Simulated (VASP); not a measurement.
# Te3AsN (Pm-3m) in VASP: single point with LDA

Aim: the single point of Te3AsN with LDA.

Everything below comes from runs of VASP 6.6.1. Logs are shortened: lines on timing, memory, paths and dates and some standing lists are left out, and cuts for length are marked.

### Step 1. The cell of the first run

Symmetry: Pm-3m, No. 221, cubic system. The conventional cell has a = 5.111 Å, b = 5.111 Å, c = 5.111 Å, α = 90.00°, β = 90.00°, γ = 90.00°. Within 3.4 Å of N (site symmetry m-3m) lie 6 Te at 2.56 Å. Within 4.7 Å of As (site symmetry m-3m) lie 12 Te at 3.61 Å and 8 N at 4.43 Å. Te (site symmetry 4/mmm) has 2 N at 2.56 Å within 3.4 Å.

### Step 2. Single point, LDA

POSCAR reads:

```
Te3AsN
1.0
    5.1114440000      0.0000000000      0.0000000000
    0.0000000000      5.1114440000      0.0000000000
    0.0000000000      0.0000000000      5.1114440000
N As Te
1 1 3
Direct
    0.5000000000      0.5000000000      0.5000000000
    0.0000000000      0.0000000000      0.0000000000
    0.0000000000      0.5000000000      0.5000000000
    0.5000000000      0.0000000000      0.5000000000
    0.5000000000      0.5000000000      0.0000000000
```

INCAR.step1 reads:

```
SYSTEM = Te3AsN
PREC = Accurate ; ENCUT = 520
EDIFF = 1E-6 ; ISMEAR = -1
SIGMA = 0.1 ; LREAL = .False.
LASPH = .True. ; NELM = 120
ALGO = Normal ; ISIF = 2
LWAVE = .False. ; LCHARG = .True.
GGA = CA ; NBANDS = 22
GGA_COMPAT = .False. ; NEDOS = 2001
LORBIT = 11
```

KPOINTS.step1 reads:

```
Automatic mesh
0
Gamma
  7 7 7
  0 0 0
```

INCAR.step2 reads:

```
SYSTEM = Te3AsN
PREC = Accurate ; ENCUT = 520
EDIFF = 1E-6 ; ISMEAR = -5
SIGMA = 0.1 ; LREAL = .False.
LASPH = .True. ; NELM = 120
ALGO = Normal ; ISIF = 2
LWAVE = .False. ; LCHARG = .False.
GGA = CA ; LORBIT = 11
NEDOS = 1001 ; ICHARG = 11
GGA_COMPAT = .False.
```

KPOINTS.step2 reads:

```
Automatic mesh
0
Gamma
  11 11 11
  0 0 0
```

Potentials or basis: VASP PAW LDA potentials, release 64 (N, As, Te).

Launch:

```sh
$ cat potpaw_LDA.64/N/POTCAR potpaw_LDA.64/As/POTCAR potpaw_LDA.64/Te/POTCAR > POTCAR
$ cp INCAR.step1 INCAR
$ cp KPOINTS.step1 KPOINTS
$ mpirun -np 1 vasp_std > vasp.out
$ cp INCAR.step2 INCAR
$ cp KPOINTS.step2 KPOINTS
$ mpirun -np 1 vasp_std > vasp.out
```

OUTCAR:

```text
SYSTEM = Te3AsN
   PREC = Accurate
   ENCUT = 520
   EDIFF = 1E-6
   ISMEAR = -5
   LREAL = .False.
   LASPH = .True.
   NELM = 120
   ISIF = 2
   GGA = CA
   LORBIT = 11
   ICHARG = 11

 ion  position               nearest neighbor table
   1  0.500  0.500  0.500-   3 2.56   4 2.56   5 2.56   5 2.56   4 2.56   3 2.56
   2  0.000  0.000  0.000-
   3  0.000  0.500  0.500-   1 2.56   1 2.56   5 3.61   5 3.61   4 3.61   4 3.61   4 3.61   5 3.61
                             5 3.61   4 3.61
   4  0.500  0.000  0.500-   1 2.56   1 2.56   5 3.61   5 3.61   3 3.61   3 3.61   5 3.61   5 3.61
                             3 3.61   3 3.61
   5  0.500  0.500  0.000-   1 2.56   1 2.56   4 3.61   3 3.61   3 3.61   4 3.61   4 3.61   4 3.61
                             3 3.61   3 3.61

  LATTYP: Found a simple cubic cell.
 ALAT       =     5.1114440000

  Lattice vectors:

 A1 = (   5.1114440000,   0.0000000000,   0.0000000000)
 A2 = (   0.0000000000,   5.1114440000,   0.0000000000)
 A3 = (   0.0000000000,   0.0000000000,   5.1114440000)

Analysis of symmetry for initial positions (statically):
=====================================================================
 Subroutine PRICEL returns:
 Original cell was already a primitive cell.

 Routine SETGRP: Setting up the symmetry group for a
 simple cubic supercell.

 Subroutine GETGRP returns: Found 48 space group operations
 (whereof 48 operations were pure point group operations)
 out of a pool of 48 trial point group operations.

The static configuration has the point symmetry O_h .

Analysis of symmetry for dynamics (positions and initial velocities):
=====================================================================
 Subroutine PRICEL returns:
 Original cell was already a primitive cell.

 Routine SETGRP: Setting up the symmetry group for a
 simple cubic supercell.

 Subroutine GETGRP returns: Found 48 space group operations
 (whereof 48 operations were pure point group operations)
 out of a pool of 48 trial point group operations.

The dynamic configuration has the point symmetry O_h .

 Subroutine INISYM returns: Found 48 space group operations
 (whereof 48 operations are pure point group operations),
 and found     1 'primitive' translations

----------------------------------------------------------------------------------------

                                     Primitive cell

  volume of cell :     133.5460

  direct lattice vectors                    reciprocal lattice vectors
     5.111444000  0.000000000  0.000000000     0.195639432  0.000000000  0.000000000
     0.000000000  5.111444000  0.000000000     0.000000000  0.195639432  0.000000000
     0.000000000  0.000000000  5.111444000     0.000000000  0.000000000  0.195639432

  length of vectors
     5.111444000  5.111444000  5.111444000     0.195639432  0.195639432  0.195639432

  position of ions in fractional coordinates (direct lattice)
     0.500000000  0.500000000  0.500000000
     0.000000000  0.000000000  0.000000000
     0.000000000  0.500000000  0.500000000
     0.500000000  0.000000000  0.500000000
     0.500000000  0.500000000  0.000000000

  ion indices of the primitive-cell ions
   primitive index   ion index
                 1           1
                 2           2
                 3           3
                 4           4
                 5           5

----------------------------------------------------------------------------------------

 KPOINTS: Automatic mesh

Automatic generation of k-mesh.
 Grid dimensions read from file:
 generate k-points for:   11   11   11

 Generating k-lattice:

  Cartesian coordinates                     Fractional coordinates (reciprocal lattice)
     0.017785403  0.000000000  0.000000000     0.090909091  0.000000000  0.000000000
     0.000000000  0.017785403  0.000000000     0.000000000  0.090909091  0.000000000
     0.000000000  0.000000000  0.017785403     0.000000000  0.000000000  0.090909091

  Length of vectors
     0.017785403  0.017785403  0.017785403

  Shift w.r.t. Gamma in fractional coordinates (k-lattice)
     0.000000000  0.000000000  0.000000000

 TETIRR: Found    651 inequivalent tetrahedra from     7986

 Subroutine IBZKPT returns following result:
 ===========================================

 Found     56 irreducible k-points:

 Following reciprocal coordinates:
            Coordinates               Weight
  0.000000  0.000000  0.000000      1.000000
  0.090909  0.000000  0.000000      6.000000
  0.181818  0.000000  0.000000      6.000000
  0.272727  0.000000  0.000000      6.000000
  0.363636  0.000000  0.000000      6.000000
  0.454545  0.000000  0.000000      6.000000
[... 16 lines left out ...]
  0.181818  0.090909  0.090909     24.000000
  0.272727  0.090909  0.090909     24.000000
 [... further k-points ...]
   k-points           NKPTS =     56   k-points in BZ     NKDIM =     56   number of bands    NBANDS=     18
   number of dos      NEDOS =   1001   number of ions     NIONS =      5
   total plane-waves  NPLWV =  64000
   dimension x,y,z NGX =    40 NGY =   40 NGZ =   40
   dimension x,y,z NGXF=    80 NGYF=   80 NGZF=   80
   ions per type =               1   1   3
   NGX,Y,Z   is equivalent  to a cutoff of  13.01, 13.01, 13.01 a.u.
   NGXF,Y,Z  is equivalent  to a cutoff of  26.02, 26.02, 26.02 a.u.
 SYSTEM =  Te3AsN
   PREC   = accura    normal or accurate (medium, high low for compatibility)
   ISTART =      0    job   : 0-new  1-cont  2-samecut
   ICHARG =     11    charge: 1-file 2-atom 10-const
   ISPIN  =      1    spin polarized calculation?
   LNONCOLLINEAR =      F non collinear calculations
   LSORBIT =      F    spin-orbit coupling
   LASPH  =      T    aspherical Exc in radial PAW
   ENCUT  =  520.0 eV  38.22 Ry    6.18 a.u.   9.50  9.50  9.50*2*pi/ulx,y,z
   NELM   =    120;   NELMIN=  2; NELMDL=  0     # of ELM steps
   EDIFF  = 0.1E-05   stopping-criterion for ELM
   LREAL  =      F    real-space projection
   EDIFFG = 0.1E-04   stopping-criterion for IOM
   NSW    =      0    number of steps for IOM
   IBRION =     -1    ionic relax: 0-MD 1-quasi-New 2-CG
   NFREE  =      0    steps in history (QN), initial steepest desc. (CG)
   ISIF   =      2    stress and relaxation
   ISYM   =      2    0-nonsym 1-usesym 2-fastsym
   POTIM  = 0.5000    time-step for ionic-motion
   TEBEG  =    0.0;   TEEND  =   0.0 temperature during run
   PSTRESS=    0.0 pullay stress
   NELECT =      28.0000    total number of electrons
   NUPDOWN=      -1.0000    fix difference up-down
   EMIN   =  10.00;   EMAX   =-10.00  energy-range for DOS
   EFERMI =   0.00;   METHOD = LEGACY
   ISMEAR =    -5;   SIGMA  =   0.10  broadening in eV -4-tet -1-fermi 0-gaus
   EFERMI_NEDOS =   21; number of points for ismear=-14 and -15
   IALGO  =     38    algorithm
   IMIX   =      4    mixing-type and parameters
     AMIX     =   0.40;   BMIX     =  1.00
     AMIX_MAG =   1.60;   BMIX_MAG =  1.00
  volume/ion in A,a.u.               =      26.71       180.24
  Fermi-wavevector in a.u.,A,eV,Ry     =   0.972562  1.837875 12.869432  0.945877
  Thomas-Fermi vector in A             =   2.102870
   LORBIT       =     11    0 simple, 1 ext, 2 COOP (PROOUT), +10 PAW based schemes
   GGA     = CA    functional components
   LHFCALC =     F    Hartree Fock is set to
   AEXX    =    0.0000 exact exchange contribution
   IVDW    =     0    specifies the selected vdW correction
   LEPSILON=     F    determine dielectric tensor
   LRPA    =     F    only Hartree local field effects (RPA)
 non-spin polarized calculation
 Fermi weights with tetrahedron method with Bloechl corrections
  energy-cutoff  :      520.00
  volume of cell :      133.55
 maximum number of plane-waves:      3695
 NGX is ok and might be reduce to    40

 number of electron      28.0000001 magnetization

 Free energy of the ion-electron system (eV)
  ---------------------------------------------------
  ext. energy  EPLUGINS =         0.00000000
  ---------------------------------------------------
  free energy    TOTEN  =       -20.68877094 eV

  energy without entropy =      -20.68877094  energy(sigma->0) =      -20.68877094

 E-fermi :   5.1375     XC(G=0):  -9.7301

 val. band max:        5.3541829639   @ k =   0.3636   0.3636   0.3636
 cond. band min:       5.0704862106   @ k =   0.4545   0.4545   0.1818
 fundamental gap:     -0.2836967533
 Fermi energy:         5.1375416431

 k-point     1 :       0.0000    0.0000    0.0000
  band No.  band energies     occupation
      1      -9.6578      2.00000
      2      -5.6588      2.00000
      3      -4.9095      2.00000
      4      -4.9095      2.00000
      5      -3.6898      2.00000
      6      -0.5439      2.00000
[... 10 lines left out ...]
     17       6.8162      0.00000
     18       9.1896      0.00000

 k-point     2 :       0.0909    0.0000    0.0000
  band No.  band energies     occupation
      1      -9.6355      2.00000
      2      -5.6728      2.00000
      3      -4.9943      2.00000
      4      -4.9054      2.00000
      5      -3.7392      2.00000
      6      -0.5188      2.00000
[... 10 lines left out ...]
     17       6.7389      0.00000
     18       8.9020      0.00000

 k-point     3 :       0.1818    0.0000    0.0000
  band No.  band energies     occupation
      1      -9.5729      2.00000
      2      -5.7700      2.00000
      3      -5.1253      2.00000
      4      -4.8944      2.00000
      5      -3.8748      2.00000
      6      -0.4481      2.00000
[... 412 lines left out ...]
 k-point    23 :       0.1818    0.0909    0.0909
  band No.  band energies     occupation
      1      -9.5288      2.00000
      2      -5.7474      2.00000
      3      -5.1963      2.00000
      4      -5.0235      2.00000
      5      -3.9671      2.00000
      6      -0.2393      2.00000
[... 10 lines left out ...]
     17       6.7450      0.00000
     18       8.1190      0.00000

 k-point    24 :       0.2727    0.0909    0.0909
  band No.  band energies     occupation
      1      -9.4396      2.00000
      2      -5.9668      2.00000
      3      -5.2060      2.00000
      4      -5.0059      2.00000
      5      -4.1559      2.00000
      6      -0.1409      2.00000
[... 10 lines left out ...]
     17       6.5385      0.00000
     18       7.1852      0.00000

 [... further k-points ...]

------------------------ aborting loop because EDIFF is reached ----------------------------------------

  FORCE on cell =-STRESS in cart. coord.  units (eV):
  Direction    XX          YY          ZZ          XY          YZ          ZX
  --------------------------------------------------------------------------------------
  -------------------------------------------------------------------------------------
  Total      -10.0110056    -10.0110056    -10.0110056     -0.0000000     -0.0000000      0.0000000
  in kB     -120.1039978   -120.1039978   -120.1039978     -0.0000000     -0.0000000      0.0000000
  external PRESSURE =    -120.1039978 kB  Pullay stress =       0.0000000 kB

 VOLUME and BASIS-vectors are now :
 -----------------------------------------------------------------------------
  energy-cutoff  :      520.00
  volume of cell :      133.55
      direct lattice vectors                 reciprocal lattice vectors
     5.111444000  0.000000000  0.000000000     0.195639432  0.000000000  0.000000000
     0.000000000  5.111444000  0.000000000     0.000000000  0.195639432  0.000000000
     0.000000000  0.000000000  5.111444000     0.000000000  0.000000000  0.195639432

 POSITION                                       TOTAL-FORCE (eV/Angst)
 -----------------------------------------------------------------------------------
      2.55572      2.55572      2.55572         0.000000      0.000000      0.000000
      0.00000      0.00000      0.00000         0.000000      0.000000      0.000000
      0.00000      2.55572      2.55572         0.000000      0.000000      0.000000
      2.55572      0.00000      2.55572         0.000000      0.000000      0.000000
      2.55572      2.55572      0.00000         0.000000      0.000000      0.000000
 -----------------------------------------------------------------------------------
    total drift:                                0.000000      0.000000     -0.000000

  FREE ENERGIE OF THE ION-ELECTRON SYSTEM (eV)
  ---------------------------------------------------
  free  energy   TOTEN  =       -20.6887709359 eV

  energy  without entropy=      -20.6887709359  energy(sigma->0) =      -20.68877094

 total charge

# of ion       s       p       d       tot
------------------------------------------
    1        1.339   2.084   0.000   3.423
    2        1.356   1.059   0.014   2.429
    3        1.457   1.674   0.046   3.177
    4        1.457   1.674   0.046   3.177
    5        1.457   1.674   0.046   3.177
--------------------------------------------------
tot          7.066   8.165   0.152  15.383
```

Wall time 3.2 min (1 thread of Intel Xeon (Emerald Rapids), shared host); peak memory 0.29 GiB.

Results:

```
Valence electrons inside the program's atomic spheres : N 3.42; As 2.43; Te 3.18
```

Levels at points of the mesh, in eV from the Fermi level:
```
           k point  band 11  band 12  band 13  band 14  band 15  band 16  band 17  band 18
(0.00, 0.00, 0.00)    -2.03    -0.65    -0.65    -0.65     1.68     1.68     1.68     4.05
```

Caveat: spin-orbit coupling is left out, which moves the levels of the heavy elements.
